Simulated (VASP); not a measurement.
# BaS (P6_3/mmc) in VASP: settings compared

Aim: see how the results for BaS move with the level of theory and the settings. Levels: PBE, PBEsol. Tasks: single point.

Program: VASP 6.6.1. These are calculated values, not measurements. Logs are shortened: lines on timing, memory, paths and dates and some standing lists are left out, and cuts for length are marked.

### 1 The cell of the first run

The structure is hexagonal, space group P6_3/mmc (No. 194). Conventional cell: a = 4.412 Å, b = 4.412 Å, c = 7.754 Å, α = 90.00°, β = 90.00°, γ = 120.00°. Within 4.2 Å of Ba (site symmetry -6m2) lie 6 S at 3.20 Å. Within 4.2 Å of S (site symmetry -3m) lie 6 Ba at 3.20 Å and 2 S at 3.88 Å.

### 2 Single point, PBE

Input file INCAR:

```
SYSTEM = BaS
  ALGO = Normal
  EDIFF = 1E-6
  ENCUT = 520
  GGA = PE
  ISIF = 2
  ISMEAR = 0
  LASPH = .True.
  LCHARG = .False.
  LREAL = .False.
  LWAVE = .False.
  NBANDS = 24
  NELM = 100
  PREC = Accurate
  SIGMA = 0.05
```

Input file KPOINTS:

```
k-points
0
Gamma
  8 8 6
  0 0 0
```

Input file POSCAR:

```
BaS
1.0
    4.4123825862      0.0000000000      0.0000000000
   -2.2061912931      3.8212354109      0.0000000000
    0.0000000000      0.0000000000      7.7539147376
Ba S
2 2
Direct
    0.3333333333      0.6666666667      0.2500000000
    0.6666666667      0.3333333333      0.7500000000
    0.0000000000      0.0000000000      0.0000000000
    0.0000000000      0.0000000000      0.5000000000
```

Potentials or basis: VASP PAW PBE potentials, release 64 (Ba_sv, S).

Run with:

```console
> cat potpaw_PBE.64/Ba_sv/POTCAR potpaw_PBE.64/S/POTCAR > POTCAR
> mpirun -np 1 vasp_std > vasp.out
```

OUTCAR:

```text
SYSTEM = BaS
   EDIFF = 1E-6
   ENCUT = 520
   GGA = PE
   ISIF = 2
   ISMEAR = 0
   LASPH = .True.
   LREAL = .False.
   NELM = 100
   PREC = Accurate

 ion  position               nearest neighbor table
   1  0.333  0.667  0.250-   3 3.20   4 3.20   3 3.20   4 3.20   3 3.20   4 3.20   2 4.64   2 4.64
                             2 4.64   2 4.64   2 4.64   2 4.64
   2  0.667  0.333  0.750-   3 3.20   4 3.20   3 3.20   4 3.20   3 3.20   4 3.20   1 4.64   1 4.64
                             1 4.64   1 4.64   1 4.64   1 4.64
   3  0.000  0.000  0.000-   1 3.20   2 3.20   2 3.20   1 3.20   2 3.20   1 3.20
   4  0.000  0.000  0.500-   1 3.20   2 3.20   2 3.20   1 3.20   2 3.20   1 3.20

  LATTYP: Found a hexagonal cell.
 ALAT       =     4.4123825862
 C/A-ratio  =     1.7573078912

  Lattice vectors:

 A1 = (   4.4123825862,   0.0000000000,   0.0000000000)
 A2 = (  -2.2061912931,   3.8212354109,   0.0000000000)
 A3 = (   0.0000000000,   0.0000000000,   7.7539147376)

Analysis of symmetry for initial positions (statically):
=====================================================================
 Subroutine PRICEL returns:
 Original cell was already a primitive cell.

 Routine SETGRP: Setting up the symmetry group for a
 hexagonal supercell.

 Subroutine GETGRP returns: Found 24 space group operations
 (whereof 12 operations were pure point group operations)
 out of a pool of 24 trial point group operations.

The static configuration has the point symmetry D_3d.
 The point group associated with its full space group is D_6h.

Analysis of symmetry for dynamics (positions and initial velocities):
=====================================================================
 Subroutine PRICEL returns:
 Original cell was already a primitive cell.

 Routine SETGRP: Setting up the symmetry group for a
 hexagonal supercell.

 Subroutine GETGRP returns: Found 24 space group operations
 (whereof 12 operations were pure point group operations)
 out of a pool of 24 trial point group operations.

The dynamic configuration has the point symmetry D_3d.
 The point group associated with its full space group is D_6h.

 Subroutine INISYM returns: Found 24 space group operations
 (whereof 12 operations are pure point group operations),
 and found     1 'primitive' translations

----------------------------------------------------------------------------------------

                                     Primitive cell

  volume of cell :     130.7368

  direct lattice vectors                    reciprocal lattice vectors
     4.412382586  0.000000000  0.000000000     0.226634926  0.130847735  0.000000000
    -2.206191293  3.821235411  0.000000000     0.000000000  0.261695471  0.000000000
     0.000000000  0.000000000  7.753914738     0.000000000  0.000000000  0.128967113

  length of vectors
     4.412382586  4.412382586  7.753914738     0.261695471  0.261695471  0.128967113

  position of ions in fractional coordinates (direct lattice)
     0.333333333  0.666666667  0.250000000
     0.666666667  0.333333333  0.750000000
     0.000000000  0.000000000  0.000000000
     0.000000000  0.000000000  0.500000000

  ion indices of the primitive-cell ions
   primitive index   ion index
                 1           1
                 2           2
                 3           3
                 4           4

----------------------------------------------------------------------------------------

 KPOINTS: k-points

Automatic generation of k-mesh.
 Grid dimensions read from file:
 generate k-points for:    8    8    6

 Generating k-lattice:

  Cartesian coordinates                     Fractional coordinates (reciprocal lattice)
     0.028329366  0.016355967  0.000000000     0.125000000 -0.000000000  0.000000000
     0.000000000  0.032711934  0.000000000     0.000000000  0.125000000  0.000000000
     0.000000000  0.000000000  0.021494519     0.000000000  0.000000000  0.166666667

  Length of vectors
     0.032711934  0.032711934  0.021494519

  Shift w.r.t. Gamma in fractional coordinates (k-lattice)
     0.000000000  0.000000000  0.000000000

 Subroutine IBZKPT returns following result:
 ===========================================

 Found     40 irreducible k-points:

 Following reciprocal coordinates:
            Coordinates               Weight
  0.000000  0.000000  0.000000      1.000000
  0.125000  0.000000  0.000000      6.000000
  0.250000  0.000000  0.000000      6.000000
  0.375000  0.000000  0.000000      6.000000
  0.500000  0.000000  0.000000      3.000000
  0.125000  0.125000  0.000000      6.000000
[... 16 lines left out ...]
  0.250000  0.000000  0.333333     12.000000
  0.375000  0.000000  0.333333     12.000000
 [... further k-points ...]
   k-points           NKPTS =     40   k-points in BZ     NKDIM =     40   number of bands    NBANDS=     24
   number of dos      NEDOS =    301   number of ions     NIONS =      4
   total plane-waves  NPLWV =  77760
   dimension x,y,z NGX =    36 NGY =   36 NGZ =   60
   dimension x,y,z NGXF=    72 NGYF=   72 NGZF=  120
   ions per type =               2   2
   NGX,Y,Z   is equivalent  to a cutoff of  13.56, 13.56, 12.86 a.u.
   NGXF,Y,Z  is equivalent  to a cutoff of  27.13, 27.13, 25.73 a.u.
 SYSTEM =  BaS
   PREC   = accura    normal or accurate (medium, high low for compatibility)
   ISTART =      0    job   : 0-new  1-cont  2-samecut
   ICHARG =      2    charge: 1-file 2-atom 10-const
   ISPIN  =      1    spin polarized calculation?
   LNONCOLLINEAR =      F non collinear calculations
   LSORBIT =      F    spin-orbit coupling
   LASPH  =      T    aspherical Exc in radial PAW
   ENCUT  =  520.0 eV  38.22 Ry    6.18 a.u.   8.20  8.20 14.42*2*pi/ulx,y,z
   NELM   =    100;   NELMIN=  2; NELMDL= -5     # of ELM steps
   EDIFF  = 0.1E-05   stopping-criterion for ELM
   LREAL  =      F    real-space projection
   EDIFFG = 0.1E-04   stopping-criterion for IOM
   NSW    =      0    number of steps for IOM
   IBRION =     -1    ionic relax: 0-MD 1-quasi-New 2-CG
   NFREE  =      0    steps in history (QN), initial steepest desc. (CG)
   ISIF   =      2    stress and relaxation
   ISYM   =      2    0-nonsym 1-usesym 2-fastsym
   POTIM  = 0.5000    time-step for ionic-motion
   TEBEG  =    0.0;   TEEND  =   0.0 temperature during run
   PSTRESS=    0.0 pullay stress
   NELECT =      32.0000    total number of electrons
   NUPDOWN=      -1.0000    fix difference up-down
   EMIN   =  10.00;   EMAX   =-10.00  energy-range for DOS
   EFERMI =   0.00;   METHOD = LEGACY
   ISMEAR =     0;   SIGMA  =   0.05  broadening in eV -4-tet -1-fermi 0-gaus
   EFERMI_NEDOS =   21; number of points for ismear=-14 and -15
   IALGO  =     38    algorithm
   IMIX   =      4    mixing-type and parameters
     AMIX     =   0.40;   BMIX     =  1.00
     AMIX_MAG =   1.60;   BMIX_MAG =  1.00
  volume/ion in A,a.u.               =      32.68       220.56
  Fermi-wavevector in a.u.,A,eV,Ry     =   1.024060  1.935193 14.268421  1.048699
  Thomas-Fermi vector in A             =   2.157827
   LORBIT       =      0    0 simple, 1 ext, 2 COOP (PROOUT), +10 PAW based schemes
   GGA     = PE    functional components
   LHFCALC =     F    Hartree Fock is set to
   AEXX    =    0.0000 exact exchange contribution
   IVDW    =     0    specifies the selected vdW correction
   LEPSILON=     F    determine dielectric tensor
   LRPA    =     F    only Hartree local field effects (RPA)
 non-spin polarized calculation
 Gauss-broadening in eV      SIGMA  =   0.05
  energy-cutoff  :      520.00
  volume of cell :      130.74
 maximum number of plane-waves:      3544
 NGX is ok and might be reduce to    36

 number of electron      32.0000000 magnetization

 Free energy of the ion-electron system (eV)
  ---------------------------------------------------
  ext. energy  EPLUGINS =         0.00000000
  ---------------------------------------------------
  free energy    TOTEN  =       -20.13771569 eV

  energy without entropy =      -20.13771569  energy(sigma->0) =      -20.13771569

 E-fermi :   2.1923     XC(G=0):  -8.5959

 val. band max:        1.9578416443   @ k =   0.0000   0.0000   0.0000
 cond. band min:       3.8634209101   @ k =   0.5000   0.0000   0.0000
 fundamental gap:      1.9055792658
 Fermi energy:         2.1922549912

 k-point     1 :       0.0000    0.0000    0.0000
  band No.  band energies     occupation
      1     -24.6780      2.00000
      2     -24.6451      2.00000
      3     -10.7902      2.00000
      4      -9.7519      2.00000
      5      -9.7519      2.00000
      6      -9.7286      2.00000
[... 16 lines left out ...]
     23       6.1242      0.00000
     24       8.0724      0.00000

 k-point     2 :       0.1250    0.0000    0.0000
  band No.  band energies     occupation
      1     -24.6714      2.00000
      2     -24.6409      2.00000
      3     -10.7142      2.00000
      4      -9.9865      2.00000
      5      -9.8195      2.00000
      6      -9.7808      2.00000
[... 16 lines left out ...]
     23       7.0204      0.00000
     24       7.6404      0.00000

 k-point     3 :       0.2500    0.0000    0.0000
  band No.  band energies     occupation
      1     -24.6550      2.00000
      2     -24.6311      2.00000
      3     -10.5011      2.00000
      4     -10.3788      2.00000
      5      -9.9811      2.00000
      6      -9.8368      2.00000
[... 16 lines left out ...]
     23       7.2486      0.00000
     24       7.5166      0.00000
[... 514 lines left out ...]
 k-point    23 :       0.2500    0.0000    0.3333
  band No.  band energies     occupation
      1     -24.6490      2.00000
      2     -24.6371      2.00000
      3     -10.4668      2.00000
      4     -10.3943      2.00000
      5      -9.9444      2.00000
      6      -9.8169      2.00000
[... 16 lines left out ...]
     23       7.1719      0.00000
     24       7.8918      0.00000

 k-point    24 :       0.3750    0.0000    0.3333
  band No.  band energies     occupation
      1     -24.6336      2.00000
      2     -24.6261      2.00000
      3     -10.6042      2.00000
      4     -10.4188      2.00000
      5      -9.9485      2.00000
      6      -9.8617      2.00000
[... 16 lines left out ...]
     23       7.6220      0.00000
     24       8.3487      0.00000

 [... further k-points ...]

------------------------ aborting loop because EDIFF is reached ----------------------------------------

  FORCE on cell =-STRESS in cart. coord.  units (eV):
  Direction    XX          YY          ZZ          XY          YZ          ZX
  --------------------------------------------------------------------------------------
  -------------------------------------------------------------------------------------
  Total        0.4804298      0.4804298      0.5004718      0.0000000      0.0000000      0.0000000
  in kB        5.8876578      5.8876578      6.1332713      0.0000000      0.0000000      0.0000000
  external PRESSURE =       5.9695290 kB  Pullay stress =       0.0000000 kB

 VOLUME and BASIS-vectors are now :
 -----------------------------------------------------------------------------
  energy-cutoff  :      520.00
  volume of cell :      130.74
      direct lattice vectors                 reciprocal lattice vectors
     4.412382586  0.000000000  0.000000000     0.226634926  0.130847735  0.000000000
    -2.206191293  3.821235411  0.000000000     0.000000000  0.261695471  0.000000000
     0.000000000  0.000000000  7.753914738     0.000000000  0.000000000  0.128967113

 POSITION                                       TOTAL-FORCE (eV/Angst)
 -----------------------------------------------------------------------------------
     -0.00000      2.54749      1.93848         0.000000      0.000000      0.000000
      2.20619      1.27375      5.81544        -0.000000     -0.000000      0.000000
      0.00000      0.00000      0.00000        -0.000000      0.000000      0.000000
      0.00000      0.00000      3.87696         0.000000      0.000000      0.000000
 -----------------------------------------------------------------------------------
    total drift:                               -0.000000      0.000000     -0.000000

  FREE ENERGIE OF THE ION-ELECTRON SYSTEM (eV)
  ---------------------------------------------------
  free  energy   TOTEN  =       -20.1377156880 eV

  energy  without entropy=      -20.1377156880  energy(sigma->0) =      -20.13771569
```

Run time: 1.7 min. Hardware: 1 thread of Intel Xeon Platinum 8259CL at 2.50GHz (Skylake/Cascade Lake), shared host; peak memory 0.32 GiB.

What came out:

```
Free energy            : -20.1377 eV
Pressure               : 0.6 GPa
Band gap on the k mesh : 1.91 eV (least direct gap 2.20 eV)
```

Caveat: spin-orbit coupling is left out, which moves the levels of the heavy elements. A k mesh can miss the band edges.

### 3 Single point, PBEsol

Input file INCAR:

```
SYSTEM = BaS
PREC = Accurate ; ENCUT = 520
EDIFF = 1E-6 ; ISMEAR = 0
SIGMA = 0.05 ; LREAL = .FALSE.
LASPH = .TRUE. ; NELM = 60
ALGO = Normal ; ISIF = 2
LWAVE = .FALSE. ; LCHARG = .FALSE.
GGA = PS ; NBANDS = 24
```

Input file KPOINTS:

```
Automatic mesh
0
G
  8 8 6
  0 0 0
```

POSCAR is that of step 2.

Potentials or basis: VASP PAW PBE potentials, release 64 (Ba_sv, S).

Run with:

```console
> cat potpaw_PBE.64/Ba_sv/POTCAR potpaw_PBE.64/S/POTCAR > POTCAR
> mpirun -np 1 vasp_std > vasp.out
```

OUTCAR:

```text
SYSTEM = BaS
   PREC = Accurate
   ENCUT = 520
   EDIFF = 1E-6
   ISMEAR = 0
   LREAL = .FALSE.
   LASPH = .TRUE.
   NELM = 60
   ISIF = 2
   GGA = PS

 ion  position               nearest neighbor table
   1  0.333  0.667  0.250-   3 3.20   4 3.20   3 3.20   4 3.20   3 3.20   4 3.20   2 4.64   2 4.64
                             2 4.64   2 4.64   2 4.64   2 4.64
   2  0.667  0.333  0.750-   3 3.20   4 3.20   3 3.20   4 3.20   3 3.20   4 3.20   1 4.64   1 4.64
                             1 4.64   1 4.64   1 4.64   1 4.64
   3  0.000  0.000  0.000-   1 3.20   2 3.20   2 3.20   1 3.20   2 3.20   1 3.20
   4  0.000  0.000  0.500-   1 3.20   2 3.20   2 3.20   1 3.20   2 3.20   1 3.20
[... 854 lines left out ...]
  -------------------------------------------------------------------------------------
  Total       -1.0423658     -1.0423658     -1.2047423      0.0000000      0.0000000     -0.0000000
  in kB      -12.7741726    -12.7741726    -14.7640928      0.0000000      0.0000000     -0.0000000
  external PRESSURE =     -13.4374793 kB  Pullay stress =       0.0000000 kB

 VOLUME and BASIS-vectors are now :
 -----------------------------------------------------------------------------
  energy-cutoff  :      520.00
  volume of cell :      130.74
      direct lattice vectors                 reciprocal lattice vectors
     4.412382586  0.000000000  0.000000000     0.226634926  0.130847735  0.000000000
    -2.206191293  3.821235411  0.000000000     0.000000000  0.261695471  0.000000000
     0.000000000  0.000000000  7.753914738     0.000000000  0.000000000  0.128967113

 POSITION                                       TOTAL-FORCE (eV/Angst)
 -----------------------------------------------------------------------------------
     -0.00000      2.54749      1.93848        -0.000000     -0.000000      0.000000
      2.20619      1.27375      5.81544         0.000000      0.000000      0.000000
      0.00000      0.00000      0.00000         0.000000     -0.000000      0.000000
      0.00000      0.00000      3.87696         0.000000     -0.000000      0.000000
 -----------------------------------------------------------------------------------
    total drift:                               -0.000000      0.000000     -0.000000

  FREE ENERGIE OF THE ION-ELECTRON SYSTEM (eV)
  ---------------------------------------------------
  free  energy   TOTEN  =       -21.2170135976 eV

  energy  without entropy=      -21.2170135976  energy(sigma->0) =      -21.21701360
```

stdout:

```text
POSCAR found type information on POSCAR BaS
 POSCAR found :  2 types and       4 ions
 scaLAPACK will be used
 -----------------------------------------------------------------------------
|                                                                             |
|                                                                             |
|     You enforced a specific xc type in the INCAR file but a different       |
|     I HOPE YOU KNOW WHAT YOU ARE DOING!                                     |
|                                                                             |
 -----------------------------------------------------------------------------

 LDA part: xc-table for (Slater+PW92), standard interpolation
 POSCAR, INCAR and KPOINTS ok, starting setup
 FFT: planning ... GRIDC
 FFT: planning ... GRID_SOFT
 FFT: planning ... GRID
 WAVECAR not read
 entering main loop
```

Wall time 99 s (1 thread of Intel Xeon Platinum 8259CL at 2.50GHz (Skylake/Cascade Lake), shared host); peak memory 0.33 GiB.

What came out:

- Free energy: -21.2170 eV
- Pressure: -1.3 GPa
- Band gap on the k mesh: 1.79 eV (least direct gap 2.08 eV)

Stress tensor (GPa, compression positive):
```
-1.28  0.00  0.00
 0.00 -1.28  0.00
 0.00  0.00 -1.48
```

Levels at points of the mesh, in eV from the valence-band top:
```tsv
k point	band 14	band 15	band 16	band 17	band 18	band 19
(0.00, 0.00, 0.00)	-0.78	-0.78	0.00	2.57	2.84	3.53
(0.50, 0.00, 0.00)	-1.40	-0.58	-0.29	1.79	3.96	4.41
(0.00, 0.00, 0.50)	-0.93	-0.93	-0.93	3.85	3.85	3.87
(0.50, 0.00, 0.50)	-1.32	-1.01	-1.01	2.81	2.81	5.30
```

Caveat: the PAW data sets were made with another functional, which shifts forces and pressure a little; spin-orbit coupling is left out, which moves the levels of the heavy elements. A k mesh can miss the band edges.
